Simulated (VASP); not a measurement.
# TiB2 (P6/mmm) in VASP: a series of runs

The runs below take TiB2 through relaxation of cell and atoms, single point, with r2SCAN+rVV10, PBE.

All numbers are computed with VASP 6.6.1; they aren't measurements. Logs are shortened: lines on timing, memory, paths and dates and some standing lists are left out, and cuts for length are marked.

## (1) The cell of the first run

The structure is hexagonal, space group P6/mmm (No. 191). The conventional cell has a = 3.029 Å, b = 3.029 Å, c = 3.228 Å, α = 90.00°, β = 90.00°, γ = 120.00°. Ti (site symmetry 6/mmm) has 12 B at 2.38 Å and 6 Ti at 3.03 Å within 3.1 Å. B (site symmetry -6m2) has 3 B at 1.75 Å and 6 Ti at 2.38 Å within 2.4 Å.

## (2) Relaxation of cell and atoms, r2SCAN+rVV10

Input file POSCAR:

```
TiB2
1.0
    3.0292000000      0.0000000000      0.0000000000
   -1.5146000000      2.6233641500      0.0000000000
    0.0000000000      0.0000000000      3.2284000000
Ti B
1 2
Direct
    0.0000000000      0.0000000000      0.0000000000
    0.3333333300      0.6666666700      0.5000000000
    0.6666666700      0.3333333300      0.5000000000
```

Input file INCAR.step1:

```
SYSTEM = TiB2
ALGO = Normal
EDIFF = 1E-5
EDIFFG = -0.005
ENCUT = 550
GGA = PE
GGA_COMPAT = .False.
IBRION = 2
ISIF = 3
ISMEAR = -1
LASPH = .True.
LCHARG = .False.
LREAL = .False.
LWAVE = .True.
NELM = 120
NELMIN = 4
NSW = 100
PREC = Accurate
SIGMA = 0.1
```

Input file INCAR.step2:

```
SYSTEM = TiB2
ALGO = Normal
BPARAM = 11.95
CPARAM = 0.0093
EDIFF = 1E-7
EDIFFG = -0.05
ENCUT = 550
GGA_COMPAT = .False.
IBRION = 2
ISIF = 3
ISMEAR = -1
ISTART = 1
IVDW_NL = 2
LASPH = .True.
LCHARG = .False.
LMIXTAU = .True.
LREAL = .False.
LUSE_VDW = .True.
LWAVE = .False.
METAGGA = R2SCAN
NELM = 120
NELMIN = 4
NSW = 80
PREC = Accurate
SIGMA = 0.1
```

Input file KPOINTS:

```
k-points
0
Gamma
  10 10 9
  0 0 0
```

Potentials or basis: VASP PAW PBE potentials, release 64 (Ti_sv, B).

Launch:

```sh
> cat potpaw_PBE.64/Ti_sv/POTCAR potpaw_PBE.64/B/POTCAR > POTCAR
> cp INCAR.step1 INCAR
> mpirun -np 1 vasp_std > vasp.out
> cp INCAR.step2 INCAR
> mpirun -np 1 vasp_std > vasp.out
```

OUTCAR:

```text
SYSTEM = TiB2
   BPARAM = 11.95
   EDIFF = 1E-7
   EDIFFG = -0.05
   ENCUT = 550
   IBRION = 2
   ISIF = 3
   ISMEAR = -1
   ISTART = 1
   IVDW_NL = 2
   LASPH = .True.
   LREAL = .False.
   METAGGA = R2SCAN
   NELM = 120
   NELMIN = 4
   NSW = 80
   PREC = Accurate

 ion  position               nearest neighbor table
   1  0.000  0.000  0.000-   2 2.38   3 2.38   2 2.38   3 2.38   2 2.38   2 2.38   3 2.38   3 2.38
                             3 2.38   3 2.38   2 2.38   2 2.38
   2  0.333  0.667  0.500-   3 1.75   3 1.75   3 1.75   1 2.38   1 2.38   1 2.38   1 2.38   1 2.38
                             1 2.38
   3  0.667  0.333  0.500-   2 1.75   2 1.75   2 1.75   1 2.38   1 2.38   1 2.38   1 2.38   1 2.38
                             1 2.38

  LATTYP: Found a hexagonal cell.
 ALAT       =     3.0292000000
 C/A-ratio  =     1.0657599366

  Lattice vectors:

 A1 = (   3.0292000000,   0.0000000000,   0.0000000000)
 A2 = (  -1.5146000000,   2.6233641500,   0.0000000000)
 A3 = (   0.0000000000,   0.0000000000,   3.2284000000)

Analysis of symmetry for initial positions (statically):
=====================================================================
 Subroutine PRICEL returns:
 Original cell was already a primitive cell.

 Routine SETGRP: Setting up the symmetry group for a
 hexagonal supercell.

 Subroutine GETGRP returns: Found 24 space group operations
 (whereof 24 operations were pure point group operations)
 out of a pool of 24 trial point group operations.

The static configuration has the point symmetry D_6h.

Analysis of symmetry for dynamics (positions and initial velocities):
=====================================================================
 Subroutine PRICEL returns:
 Original cell was already a primitive cell.

 Routine SETGRP: Setting up the symmetry group for a
 hexagonal supercell.

 Subroutine GETGRP returns: Found 24 space group operations
 (whereof 24 operations were pure point group operations)
 out of a pool of 24 trial point group operations.

The dynamic configuration has the point symmetry D_6h.

 Subroutine INISYM returns: Found 24 space group operations
 (whereof 24 operations are pure point group operations),
 and found     1 'primitive' translations

----------------------------------------------------------------------------------------

                                     Primitive cell
[... 113 lines left out ...]
     AMIX_MAG =   1.60;   BMIX_MAG =  1.00
  volume/ion in A,a.u.               =       8.55        57.71
  Fermi-wavevector in a.u.,A,eV,Ry     =   1.454703  2.748990 28.792122  2.116161
  Thomas-Fermi vector in A             =   2.571823
   LORBIT       =      0    0 simple, 1 ext, 2 COOP (PROOUT), +10 PAW based schemes
   METAGGA = R2SCAN    functional components
   LHFCALC =     F    Hartree Fock is set to
   AEXX    =    0.0000 exact exchange contribution
   IVDW_NL    =     2    kernel type
   BPARAM     =11.9500
   IVDW    =     0    specifies the selected vdW correction
   LEPSILON=     F    determine dielectric tensor
   LRPA    =     F    only Hartree local field effects (RPA)
 conjugate gradient relaxation of ions
 non-spin polarized calculation
  energy-cutoff  :      550.00
  volume of cell :       25.66
 maximum number of plane-waves:       764
 NGX is ok and might be reduce to    24

--------------------------------------- Ionic step        1  -------------------------------------------

 number of electron      18.0000002 magnetization

 Free energy of the ion-electron system (eV)
  ---------------------------------------------------
  ext. energy  EPLUGINS =         0.00000000
  ---------------------------------------------------
  free energy    TOTEN  =       -30.71114749 eV

  energy without entropy =      -30.69748798  energy(sigma->0) =      -30.70431774

------------------------ aborting loop because EDIFF is reached ----------------------------------------

  FORCE on cell =-STRESS in cart. coord.  units (eV):
  Direction    XX          YY          ZZ          XY          YZ          ZX
  --------------------------------------------------------------------------------------
  -------------------------------------------------------------------------------------
  Total       -0.1901480     -0.1901480     -0.1760633      0.0000000      0.0000000      0.0000000
  in kB      -11.8748564    -11.8748564    -10.9952632      0.0000000      0.0000000      0.0000000
  external PRESSURE =     -11.5816586 kB  Pullay stress =       0.0000000 kB
[... 61 lines left out ...]
--------------------------------------- Ionic step        3  -------------------------------------------

 number of electron      18.0000003 magnetization

 Free energy of the ion-electron system (eV)
  ---------------------------------------------------
  ext. energy  EPLUGINS =         0.00000000
  ---------------------------------------------------
  free energy    TOTEN  =       -30.71155718 eV

  energy without entropy =      -30.69796597  energy(sigma->0) =      -30.70476158

 E-fermi :  10.1323     XC(G=0): -13.7829

 val. band max:       10.1239389191   @ k =   0.1000   0.0000   0.3333
 cond. band min:      10.1337501763   @ k =   0.3000   0.2000   0.0000
 fundamental gap:      0.0098112572
 Fermi energy:        10.1323186493

 k-point     1 :       0.0000    0.0000    0.0000
  band No.  band energies     occupation
      1     -49.1792      2.00000
      2     -24.4956      2.00000
      3     -24.1668      2.00000
      4     -24.1668      2.00000
      5      -4.3239      2.00000
      6       7.4083      2.00000
      7       7.4083      2.00000
      8       7.5800      2.00000
      9       7.9789      2.00000
     10      12.1925      0.00000
     11      12.1925      0.00000
     12      14.0710      0.00000
     13      14.0710      0.00000
[... 354 lines left out ...]
  band No.  band energies     occupation
      1     -49.1188      2.00000
      2     -24.5719      2.00000
      3     -24.4418      2.00000
      4     -24.2862      2.00000
      5      -0.4401      2.00000
      6       1.1249      2.00000
      7       5.4786      2.00000
      8       6.7986      2.00000
      9       8.4411      2.00000
     10      11.2825      0.00002
     11      12.8121      0.00000
     12      13.2173      0.00000
     13      14.7705      0.00000

 [... further k-points ...]

------------------------ aborting loop because EDIFF is reached ----------------------------------------

  FORCE on cell =-STRESS in cart. coord.  units (eV):
  Direction    XX          YY          ZZ          XY          YZ          ZX
  --------------------------------------------------------------------------------------
  -------------------------------------------------------------------------------------
  Total        0.0114648      0.0114648     -0.0219776      0.0000000     -0.0000000      0.0000000
  in kB        0.7191421      0.7191421     -1.3785697      0.0000000     -0.0000000      0.0000000
  external PRESSURE =       0.0199048 kB  Pullay stress =       0.0000000 kB
[... 18 lines left out ...]
  FREE ENERGIE OF THE ION-ELECTRON SYSTEM (eV)
  ---------------------------------------------------
  free  energy   TOTEN  =       -30.7115571786 eV

  energy  without entropy=      -30.6979659715  energy(sigma->0) =      -30.70476158

 reached required accuracy - stopping structural energy minimisation
```

OUTCAR.step1:

```text
SYSTEM = TiB2
   EDIFF = 1E-5
   EDIFFG = -0.005
   ENCUT = 550
   GGA = PE
   IBRION = 2
   ISIF = 3
   ISMEAR = -1
   LASPH = .True.
[... 868 lines left out ...]
  -------------------------------------------------------------------------------------
  Total       -0.0082661     -0.0082661     -0.0071811      0.0000000     -0.0000000      0.0000000
  in kB       -0.5153821     -0.5153821     -0.4477341      0.0000000     -0.0000000      0.0000000
  external PRESSURE =      -0.4928328 kB  Pullay stress =       0.0000000 kB
[... 18 lines left out ...]
  FREE ENERGIE OF THE ION-ELECTRON SYSTEM (eV)
  ---------------------------------------------------
  free  energy   TOTEN  =       -24.4341657123 eV

  energy  without entropy=      -24.4197462111  energy(sigma->0) =      -24.42695596

 reached required accuracy - stopping structural energy minimisation
```

Run time: 8.1 min. Hardware: 1 thread of Intel Xeon 8481C, shared host; peak memory 0.25 GiB.

What came out:

```yaml
Free_energy: -30.7116 eV
Relaxed_volume: 8.51 Å³/atom
Relaxed_cell: a = 3.025 Å, b = 3.025 Å, c = 3.224 Å, α = 90.00°, β = 90.00°, γ = 120.00°
Space_group_after_relaxing_to_0.1_Å: P6/mmm (No. 191)
Energy_gained_by_relaxing: 0.1 meV/atom
Ionic_steps: 3
Pressure_after_relaxing: 0.0 GPa
Band_gap_on_the_k_mesh: zero (bands 9 and 10 overlap by 0.35 eV)
```

Step by step:
```tsv
step	energy change (eV)	largest force (eV/Å)	pressure (GPa)	volume (Å³)
1	0.0000	0.0000	-1.16	25.66
2	0.0000	0.0000	1.22	25.43
3	-0.0004	0.0000	0.00	25.54
```

Final structure:
```
CELL_PARAMETERS angstrom
3.02464 0.00000 0.00000
-1.51232 2.61942 0.00000
0.00000 0.00000 3.22390
ATOMIC_POSITIONS crystal
Ti 0.00000 0.00000 0.00000
B 0.33333 0.66667 0.50000
B 0.66667 0.33333 0.50000
```

Levels at points of the mesh, in eV from the Fermi level:
```csv
k point,band 5,band 6,band 7,band 8,band 9,band 10,band 11,band 12,band 13
"(0.00, 0.00, 0.00)",-14.46,-2.72,-2.72,-2.55,-2.15,2.06,2.06,3.94,3.94
"(0.50, 0.00, 0.00)",-9.99,-9.98,-3.49,-3.42,-2.34,1.46,2.95,3.46,3.53
```

Caveat: the PAW data sets were made with another functional, which shifts forces and pressure a little.

## (3) Relaxation of cell and atoms, PBE

Input file INCAR:

```
  PREC = Accurate
  ENCUT = 500
  EDIFF = 1E-7
  ISMEAR = -1
  SIGMA = 0.1
  LREAL = F
  LASPH = T
  NELM = 120
  ALGO = Normal
  ISIF = 3
  LWAVE = F
  LCHARG = F
  GGA = PE
  IBRION = 2
  NSW = 80
  EDIFFG = -0.05
  GGA_COMPAT = F
  NELMIN = 4
```

Input file KPOINTS:

```
regular mesh
0
Gamma
  10 10 9
```

POSCAR is that of step 2.

Potentials or basis: VASP PAW PBE potentials, release 64 (Ti_sv, B).

Launch:

```sh
> cat potpaw_PBE.64/Ti_sv/POTCAR potpaw_PBE.64/B/POTCAR > POTCAR
> mpirun -np 1 vasp_std > vasp.out
```

It took 29 s on 1 thread of Intel Xeon (Emerald Rapids), shared host; peak memory 0.15 GiB.

It converged, with:

```
Free energy             : -24.4331 eV
Pressure after relaxing : 0.5 GPa
Band gap on the k mesh  : zero (bands 9 and 10 overlap by 0.35 eV)
```

Stress tensor (GPa, compression positive):
```
 0.74  0.00  0.00
 0.00  0.74  0.00
 0.00  0.00 -0.02
```

Final structure:
```yaml
crystal:
  lattice:
    - [3.02920, 0.00000, 0.00000]
    - [-1.51460, 2.62336, 0.00000]
    - [0.00000, 0.00000, 3.22840]
  atoms:
    - { symbol: Ti, position: [0.00000, 0.00000, 0.00000] }
    - { symbol: B, position: [0.33333, 0.66667, 0.50000] }
    - { symbol: B, position: [0.66667, 0.33333, 0.50000] }
```

Levels at points of the mesh, in eV from the Fermi level:
| k point | band 5 | band 6 | band 7 | band 8 | band 9 | band 10 | band 11 | band 12 | band 13 |
| --- | --- | --- | --- | --- | --- | --- | --- | --- | --- |
| (0.00, 0.00, 0.00) | -13.46 | -2.55 | -2.55 | -2.28 | -2.06 | 1.94 | 1.94 | 3.70 | 3.70 |
| (0.50, 0.00, 0.00) | -9.32 | -9.19 | -3.22 | -3.17 | -2.21 | 1.38 | 2.79 | 3.26 | 3.41 |

## (4) Single point, PBE

Input file INCAR:

```
PREC     = Accurate       # precision mode
ENCUT    = 500            # plane-wave cutoff, eV
EDIFF    = 1E-6           # SCF threshold, eV
ISMEAR   = -1             # smearing method
SIGMA    = 0.1            # smearing width, eV
LREAL    = F              # projectors in reciprocal space
LASPH    = T              # aspherical terms in the spheres
NELM     = 120            # most SCF steps
ALGO     = Normal         # electronic algorithm
ISIF     = 2              # what is computed and relaxed
LWAVE    = F              # write WAVECAR
LCHARG   = F              # write CHGCAR
GGA      = PE             # functional
NBANDS   = 16             # bands
GGA_COMPAT= F
```

Input file KPOINTS:

```
Automatic mesh
0
Gamma
  10 10 9
```

Input file POSCAR:

```
TiB2
1.0
    3.0318823992      0.0000000000      0.0000000000
   -1.5159411996      2.6256871790      0.0000000000
    0.0000000000      0.0000000000      3.2252710604
Ti B
1 2
Direct
    0.0000000000      0.0000000000      0.0000000000
    0.3333333333      0.6666666667      0.5000000000
    0.6666666667      0.3333333333      0.5000000000
```

Launch:

```sh
> cat potpaw_PBE.64/Ti_sv/POTCAR potpaw_PBE.64/B/POTCAR > POTCAR
> mpirun -np 1 vasp_std > vasp.out
```

Wall time 19 s (1 thread of Intel Xeon 8481C, shared host); peak memory 0.15 GiB.

Results (log left out):

```yaml
Free_energy: -24.4332 eV
Pressure: 0.3 GPa
Band_gap_on_the_k_mesh: zero (bands 9 and 10 overlap by 0.34 eV)
```

Levels at points of the mesh, in eV from the Fermi level:
```
           k point  band 5  band 6  band 7  band 8  band 9  band 10  band 11  band 12  band 13  band 14
(0.00, 0.00, 0.00)  -13.45   -2.56   -2.56   -2.26   -2.06     1.94     1.94     3.71     3.71     5.80
(0.50, 0.00, 0.00)   -9.31   -9.19   -3.22   -3.16   -2.21     1.39     2.78     3.26     3.42     7.50
```

## (5) Summary

| task | level | cell | cutoff (eV) | gap on the mesh (eV) | pressure (GPa) | relaxed volume (Å³/atom) |
| --- | --- | --- | --- | --- | --- | --- |
| relaxation of cell and atoms | r2SCAN+rVV10 | relaxed from a = 3.029, b = 3.029, c = 3.228 Å, angles 90.0, 90.0, 120.0°, 3 atoms | 550 | none | 0.0 | 8.51 |
| relaxation of cell and atoms | PBE | relaxed from a = 3.029, b = 3.029, c = 3.228 Å, angles 90.0, 90.0, 120.0°, 3 atoms | 500 | none | 0.5 | 8.55 |
| single point | PBE | a = 3.032, b = 3.032, c = 3.225 Å, angles 90.0, 90.0, 120.0°, 3 atoms | 500 | none | 0.3 | - |

Alike in all rows: potentials or basis VASP PAW PBE potentials, release 64 (Ti_sv, B); no spin polarisation; k mesh 10 × 10 × 9; smearing fermi-dirac 0.1 eV.

Caveats: the PAW data sets were made with another functional, which shifts forces and pressure a little (at least some runs).

Total energies depend on the potentials used, so only differences within one code and one set of settings carry meaning.
